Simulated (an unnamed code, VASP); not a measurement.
## One calculation of TaN, two programs

```
CELL_PARAMETERS angstrom
5.20316 0.00000 0.00000
-2.60158 4.50607 0.00000
0.00000 0.00000 2.90472
ATOMIC_POSITIONS crystal
Ta 0.33333 0.66667 0.50000
Ta 0.66667 0.33333 0.50000
Ta 0.00000 0.00000 0.00000
N 0.39220 0.00000 0.00000
N 0.60780 0.60780 0.00000
N 0.00000 0.39220 0.00000
```

Alike in both runs: functional BLYP; dispersion D3(BJ); k mesh 6 × 6 × 9; occupations fermi-dirac, width 0.15 eV; no spin polarisation.

The unnamed code relaxed the structure, and its values are those at the end. VASP's run is a single point on that final structure, the one shown.

|  | VASP | unnamed code |
| --- | --- | --- |
| version | VASP 6.6.1 | unnamed code |
| potentials or method | VASP PAW PBE potentials, release 64 (Ta_sv_GW, N), cutoff 700 eV | plane waves, PAW |
| valence electrons in the cell | 54 | 54 |

```tsv
	VASP	unnamed code	unnamed code less VASP
pressure (GPa)	0.9	0.0	-0.90
rms of the force components (eV/Å)	0.005	0.003	-0.0018
```

VASP's potentials were made for PBE, not for BLYP.

Spin-orbit coupling is off throughout.
